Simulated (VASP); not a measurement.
# Li2O (fluorite type) (Fm-3m) in VASP: notebook

The runs below take Li2O (fluorite type) through electric field gradients, density of states, with PBE.

Everything below comes from runs of VASP 6.6.1. Logs are shortened: lines on timing, memory, paths and dates and some standing lists are left out, and cuts for length are marked.

## Step 1: The cell of the first run

Symmetry: Fm-3m, No. 225, cubic system. The conventional cell has a = 4.626 Å, b = 4.626 Å, c = 4.626 Å, α = 90.00°, β = 90.00°, γ = 90.00°. O (site symmetry m-3m) has 8 Li at 2.00 Å within 2.7 Å. Li (site symmetry -43m) has 4 O at 2.00 Å and 6 Li at 2.31 Å within 2.7 Å.

## Step 2: Electric field gradients, PBE

INCAR

```
SYSTEM = Li2O
PREC     = Accurate       ! precision mode
ENCUT    = 650            ! plane-wave cutoff, eV
EDIFF    = 1E-8           ! SCF threshold, eV
ISMEAR   = -1             ! smearing method
SIGMA    = 0.03           ! smearing width, eV
LREAL    = .False.        ! projectors in reciprocal space
LASPH    = .True.         ! aspherical terms in the spheres
NELM     = 120            ! most SCF steps
ALGO     = Normal         ! electronic algorithm
ISIF     = 2              ! what is computed and relaxed
LWAVE    = .False.        ! write WAVECAR
LCHARG   = .False.        ! write CHGCAR
GGA      = PE             ! functional
LEFG     = .True.       
NBANDS   = 13             ! bands
GGA_COMPAT= .False.
```

KPOINTS

```
regular mesh
0
Gamma
  12 12 12
  0 0 0
```

POSCAR

```
Li2O
1.0
    0.0000000000      2.3131534668      2.3131534668
    2.3131534668      0.0000000000      2.3131534668
    2.3131534668      2.3131534668      0.0000000000
O Li
1 2
Direct
    0.0000000000      0.0000000000      0.0000000000
    0.2500000000      0.2500000000      0.2500000000
    0.7500000000      0.7500000000      0.7500000000
```

Potentials or basis: VASP PAW PBE potentials, release 64 (O, Li_sv).

Started as:

```sh
$ cat potpaw_PBE.64/O/POTCAR potpaw_PBE.64/Li_sv/POTCAR > POTCAR
$ mpirun -np 1 vasp_std > vasp.out
```

OUTCAR:

```text
SYSTEM = Li2O
   PREC = Accurate
   ENCUT = 650
   EDIFF = 1E-8
   ISMEAR = -1
   LREAL = .False.
   LASPH = .True.
   NELM = 120
   ISIF = 2
   GGA = PE

 ion  position               nearest neighbor table
   1  0.000  0.000  0.000-   3 2.00   3 2.00   3 2.00   2 2.00   3 2.00   2 2.00   2 2.00   2 2.00

   2  0.250  0.250  0.250-   1 2.00   1 2.00   1 2.00   1 2.00   3 2.31   3 2.31   3 2.31   3 2.31
                             3 2.31   3 2.31
   3  0.750  0.750  0.750-   1 2.00   1 2.00   1 2.00   1 2.00   2 2.31   2 2.31   2 2.31   2 2.31
                             2 2.31   2 2.31

  LATTYP: Found a face centered cubic cell.
 ALAT       =     4.6263069336

  Lattice vectors:

 A1 = (   0.0000000000,   2.3131534668,   2.3131534668)
 A2 = (   2.3131534668,   0.0000000000,   2.3131534668)
 A3 = (   2.3131534668,   2.3131534668,   0.0000000000)

Analysis of symmetry for initial positions (statically):
=====================================================================
 Subroutine PRICEL returns:
 Original cell was already a primitive cell.

 Routine SETGRP: Setting up the symmetry group for a
 face centered cubic supercell.

 Subroutine GETGRP returns: Found 48 space group operations
[... 9 lines left out ...]

 Routine SETGRP: Setting up the symmetry group for a
 face centered cubic supercell.

 Subroutine GETGRP returns: Found 48 space group operations
[... 11 lines left out ...]
                                     Primitive cell

  volume of cell :      24.7539

  direct lattice vectors                    reciprocal lattice vectors
     0.000000000  2.313153467  2.313153467    -0.216155135  0.216155135  0.216155135
     2.313153467  0.000000000  2.313153467     0.216155135 -0.216155135  0.216155135
     2.313153467  2.313153467  0.000000000     0.216155135  0.216155135 -0.216155135

  length of vectors
     3.271293005  3.271293005  3.271293005     0.374391676  0.374391676  0.374391676

  position of ions in fractional coordinates (direct lattice)
     0.000000000  0.000000000  0.000000000
     0.250000000  0.250000000  0.250000000
     0.750000000  0.750000000  0.750000000

  ion indices of the primitive-cell ions
   primitive index   ion index
                 1           1
                 2           2
                 3           3

----------------------------------------------------------------------------------------

 KPOINTS: regular mesh

Automatic generation of k-mesh.
 Grid dimensions read from file:
 generate k-points for:   12   12   12

 Generating k-lattice:

  Cartesian coordinates                     Fractional coordinates (reciprocal lattice)
    -0.018012928  0.018012928  0.018012928     0.083333333  0.000000000  0.000000000
     0.018012928 -0.018012928  0.018012928     0.000000000  0.083333333  0.000000000
     0.018012928  0.018012928 -0.018012928     0.000000000  0.000000000  0.083333333

  Length of vectors
     0.031199306  0.031199306  0.031199306

  Shift w.r.t. Gamma in fractional coordinates (k-lattice)
     0.000000000  0.000000000  0.000000000

 Subroutine IBZKPT returns following result:
 ===========================================

 Found     72 irreducible k-points:

 Following reciprocal coordinates:
            Coordinates               Weight
  0.000000  0.000000  0.000000      1.000000
  0.083333  0.000000  0.000000      8.000000
  0.166667  0.000000  0.000000      8.000000
  0.250000  0.000000  0.000000      8.000000
  0.333333  0.000000  0.000000      8.000000
  0.416667  0.000000  0.000000      8.000000
[... 16 lines left out ...]
  0.500000  0.166667  0.000000     24.000000
 -0.416667  0.166667  0.000000     24.000000
 [... further k-points ...]
   k-points           NKPTS =     72   k-points in BZ     NKDIM =     72   number of bands    NBANDS=     13
   number of dos      NEDOS =    301   number of ions     NIONS =      3
   total plane-waves  NPLWV =  21952
   dimension x,y,z NGX =    28 NGY =   28 NGZ =   28
   dimension x,y,z NGXF=    56 NGYF=   56 NGZF=   56
   ions per type =               1   2
   NGX,Y,Z   is equivalent  to a cutoff of  14.23, 14.23, 14.23 a.u.
   NGXF,Y,Z  is equivalent  to a cutoff of  28.46, 28.46, 28.46 a.u.
 SYSTEM =  Li2O
   PREC   = accura    normal or accurate (medium, high low for compatibility)
   ISTART =      0    job   : 0-new  1-cont  2-samecut
   ICHARG =      2    charge: 1-file 2-atom 10-const
   ISPIN  =      1    spin polarized calculation?
   LNONCOLLINEAR =      F non collinear calculations
   LSORBIT =      F    spin-orbit coupling
   LASPH  =      T    aspherical Exc in radial PAW
   ENCUT  =  650.0 eV  47.77 Ry    6.91 a.u.   6.80  6.80  6.80*2*pi/ulx,y,z
   NELM   =    120;   NELMIN=  2; NELMDL= -5     # of ELM steps
   EDIFF  = 0.1E-07   stopping-criterion for ELM
   LREAL  =      F    real-space projection
   EDIFFG = 0.1E-06   stopping-criterion for IOM
   NSW    =      0    number of steps for IOM
   IBRION =     -1    ionic relax: 0-MD 1-quasi-New 2-CG
   NFREE  =      0    steps in history (QN), initial steepest desc. (CG)
   ISIF   =      2    stress and relaxation
   ISYM   =      2    0-nonsym 1-usesym 2-fastsym
   POTIM  = 0.5000    time-step for ionic-motion
   TEBEG  =    0.0;   TEEND  =   0.0 temperature during run
   PSTRESS=    0.0 pullay stress
   NELECT =      12.0000    total number of electrons
   NUPDOWN=      -1.0000    fix difference up-down
   EMIN   =  10.00;   EMAX   =-10.00  energy-range for DOS
   EFERMI =   0.00;   METHOD = LEGACY
   ISMEAR =    -1;   SIGMA  =   0.03  broadening in eV -4-tet -1-fermi 0-gaus
   EFERMI_NEDOS =   21; number of points for ismear=-14 and -15
   IALGO  =     38    algorithm
   IMIX   =      4    mixing-type and parameters
     AMIX     =   0.40;   BMIX     =  1.00
     AMIX_MAG =   1.60;   BMIX_MAG =  1.00
  volume/ion in A,a.u.               =       8.25        55.68
  Fermi-wavevector in a.u.,A,eV,Ry     =   1.286039  2.430261 22.502625  1.653896
  Thomas-Fermi vector in A             =   2.418137
   LORBIT       =      0    0 simple, 1 ext, 2 COOP (PROOUT), +10 PAW based schemes
   GGA     = PE    functional components
   LHFCALC =     F    Hartree Fock is set to
   AEXX    =    0.0000 exact exchange contribution
   IVDW    =     0    specifies the selected vdW correction
   LEPSILON=     F    determine dielectric tensor
   LRPA    =     F    only Hartree local field effects (RPA)
 non-spin polarized calculation
  energy-cutoff  :      650.00
  volume of cell :       24.75
 maximum number of plane-waves:       950
   NGX = 13   NGY = 13   NGZ = 13

 number of electron      11.9999999 magnetization

 Free energy of the ion-electron system (eV)
  ---------------------------------------------------
  ext. energy  EPLUGINS =         0.00000000
  ---------------------------------------------------
  free energy    TOTEN  =       -14.35300691 eV

  energy without entropy =      -14.35300691  energy(sigma->0) =      -14.35300691

 E-fermi :   2.0897     XC(G=0):  -9.7339

 val. band max:        1.3135726196   @ k =   0.0000   0.0000   0.0000
 cond. band min:       6.2809960742   @ k =   0.5000   0.5000   0.0000
 fundamental gap:      4.9674234546
 Fermi energy:         2.0897319208

 k-point     1 :       0.0000    0.0000    0.0000
  band No.  band energies     occupation
      1     -41.6823      2.00000
      2     -41.3572      2.00000
      3     -14.1277      2.00000
      4       1.3136      2.00000
      5       1.3136      2.00000
      6       1.3136      2.00000
      7       6.5562      0.00000
      8      13.2232      0.00000
      9      13.2232      0.00000
     10      13.2232      0.00000
     11      20.2649      0.00000
     12      20.2649      0.00000
     13      20.2649      0.00000

 k-point     2 :       0.0833    0.0000    0.0000
  band No.  band energies     occupation
      1     -41.6758      2.00000
      2     -41.3618      2.00000
      3     -14.1140      2.00000
      4       1.0729      2.00000
      5       1.2806      2.00000
      6       1.2806      2.00000
      7       6.7505      0.00000
      8      13.2373      0.00000
      9      13.3268      0.00000
     10      13.3268      0.00000
     11      19.4611      0.00000
     12      19.4611      0.00000
     13      20.4964      0.00000

 k-point     3 :       0.1667    0.0000    0.0000
  band No.  band energies     occupation
      1     -41.6571      2.00000
      2     -41.3757      2.00000
      3     -14.0758      2.00000
      4       0.4781      2.00000
      5       1.1933      2.00000
      6       1.1933      2.00000
      7       7.2595      0.00000
      8      13.2126      0.00000
      9      13.5563      0.00000
     10      13.5563      0.00000
     11      18.4802      0.00000
     12      18.4802      0.00000
     13      21.1364      0.00000
[... 305 lines left out ...]
 k-point    23 :       0.5000    0.1667    0.0000
  band No.  band energies     occupation
      1     -41.5325      2.00000
      2     -41.4788      2.00000
      3     -13.8909      2.00000
      4      -1.1892      2.00000
      5       0.5621      2.00000
      6       0.6135      2.00000
      7       9.2125      0.00000
      8      11.8731      0.00000
      9      13.7930      0.00000
     10      14.4562      0.00000
     11      18.0761      0.00000
     12      19.9197      0.00000
     13      23.9589      0.00000

 k-point    24 :      -0.4167    0.1667    0.0000
  band No.  band energies     occupation
      1     -41.5158      2.00000
      2     -41.4952      2.00000
      3     -13.8860      2.00000
      4      -1.2451      2.00000
      5       0.4581      2.00000
      6       0.7059      2.00000
      7       9.6239      0.00000
      8      11.4105      0.00000
      9      13.9090      0.00000
     10      14.3545      0.00000
     11      18.7536      0.00000
     12      19.0943      0.00000
     13      24.1633      0.00000

 [... further k-points ...]
[... 5 lines left out ...]
  --------------------------------------------------------------------------------------
  -------------------------------------------------------------------------------------
  Total       -0.0804566     -0.0804566     -0.0804566      0.0000000      0.0000000      0.0000000
  in kB       -5.2074949     -5.2074949     -5.2074949      0.0000000      0.0000000      0.0000000
  external PRESSURE =      -5.2074949 kB  Pullay stress =       0.0000000 kB

 VOLUME and BASIS-vectors are now :
 -----------------------------------------------------------------------------
  energy-cutoff  :      650.00
  volume of cell :       24.75
      direct lattice vectors                 reciprocal lattice vectors
     0.000000000  2.313153467  2.313153467    -0.216155135  0.216155135  0.216155135
     2.313153467  0.000000000  2.313153467     0.216155135 -0.216155135  0.216155135
     2.313153467  2.313153467  0.000000000     0.216155135  0.216155135 -0.216155135

 POSITION                                       TOTAL-FORCE (eV/Angst)
 -----------------------------------------------------------------------------------
      0.00000      0.00000      0.00000         0.000000     -0.000000      0.000000
      1.15658      1.15658      1.15658        -0.000000     -0.000000     -0.000000
      3.46973      3.46973      3.46973         0.000000      0.000000      0.000000
 -----------------------------------------------------------------------------------
    total drift:                                0.000000      0.000000      0.000000

  FREE ENERGIE OF THE ION-ELECTRON SYSTEM (eV)
  ---------------------------------------------------
  free  energy   TOTEN  =       -14.3530069097 eV

  energy  without entropy=      -14.3530069097  energy(sigma->0) =      -14.35300691

 Electric field gradients (V/A^2)
---------------------------------------------------------------------
 ion       V_xx      V_yy      V_zz      V_xy      V_xz      V_yz
---------------------------------------------------------------------
   1      -0.000     0.000    -0.000     0.001     0.001     0.001
   2      -0.000    -0.000    -0.000     0.000     0.000     0.000
   3      -0.000    -0.000    -0.000     0.000     0.000     0.000
---------------------------------------------------------------------

 Electric field gradients after diagonalization (V/A^2)
 (convention: |V_zz| > |V_xx| > |V_yy|)
----------------------------------------------------------------------
 ion       V_xx      V_yy      V_zz     asymmetry (V_yy - V_xx)/ V_zz
----------------------------------------------------------------------
   1      -0.001    -0.001     0.003       0.000
   2      -0.000    -0.000     0.001       0.000
   3      -0.000    -0.000     0.001       0.000
----------------------------------------------------------------------

           NMR quadrupolar parameters

 Cq : quadrupolar parameter    Cq=e*Q*V_zz/h
 eta: asymmetry parameters     (V_yy - V_xx)/ V_zz
 Q  : nuclear electric quadrupole moment in mb (millibarn)
----------------------------------------------------------------------
 ion       Cq(MHz)       eta       Q (mb)
----------------------------------------------------------------------
   1       0.000       0.000       1.000
   2       0.000       0.000       1.000
   3       0.000       0.000       1.000
----------------------------------------------------------------------
```

It took 28 s on 1 thread of Intel Xeon Platinum 8488C (Sapphire Rapids), shared host; peak memory 0.16 GiB.

Results:

- Free energy: -14.3530 eV
- Pressure: -0.5 GPa
- Band gap on the k mesh: 4.97 eV, indirect (least direct gap 5.24 eV)

Caveat: without QUAD_EFG the Cq values of the log hold for a quadrupole moment of 1 mb, not for the nuclei.

## Step 3: Density of states, PBE

POSCAR is that of step 2.

INCAR.step1

```
SYSTEM = Li2O
ALGO = Normal
EDIFF = 1E-6
ENCUT = 650
GGA = PE
GGA_COMPAT = .False.
ISIF = 2
ISMEAR = -1
LASPH = .True.
LCHARG = .True.
LORBIT = 11
LREAL = .False.
LWAVE = .False.
NBANDS = 13
NEDOS = 2001
NELM = 120
PREC = Accurate
SIGMA = 0.03
```

KPOINTS.step1

```
k-points
0
Gamma
  12 12 12
  0 0 0
```

INCAR.step2

```
SYSTEM = Li2O
ALGO = Normal
EDIFF = 1E-6
ENCUT = 650
GGA = PE
GGA_COMPAT = .False.
ICHARG = 11
ISIF = 2
ISMEAR = -5
LASPH = .True.
LCHARG = .False.
LORBIT = 11
LREAL = .False.
LWAVE = .False.
NEDOS = 2001
NELM = 120
PREC = Accurate
SIGMA = 0.03
```

KPOINTS.step2

```
k-points
0
Gamma
  18 18 18
  0 0 0
```

Potentials or basis: VASP PAW PBE potentials, release 64 (O, Li_sv).

Started as:

```sh
$ cat potpaw_PBE.64/O/POTCAR potpaw_PBE.64/Li_sv/POTCAR > POTCAR
$ cp INCAR.step1 INCAR
$ cp KPOINTS.step1 KPOINTS
$ mpirun -np 1 vasp_std > vasp.out
$ cp INCAR.step2 INCAR
$ cp KPOINTS.step2 KPOINTS
$ mpirun -np 1 vasp_std > vasp.out
```

It took 53 s on 1 thread of Intel Xeon Platinum 8488C (Sapphire Rapids), shared host; peak memory 0.18 GiB.

Results (log left out):

- Valence electrons inside the program's atomic spheres: O 5.03; Li 2.12

Levels at points of the mesh, in eV from the valence-band top:
```csv
k point,band 4,band 5,band 6,band 7,band 8,band 9
"(0.00, 0.00, 0.00)",0.00,0.00,0.00,5.24,11.91,11.91
"(0.50, 0.00, 0.00)",-2.76,-0.44,-0.44,9.18,9.77,12.04
"(0.50, 0.50, 0.00)",-1.59,-1.37,-1.37,4.97,13.49,13.49
```
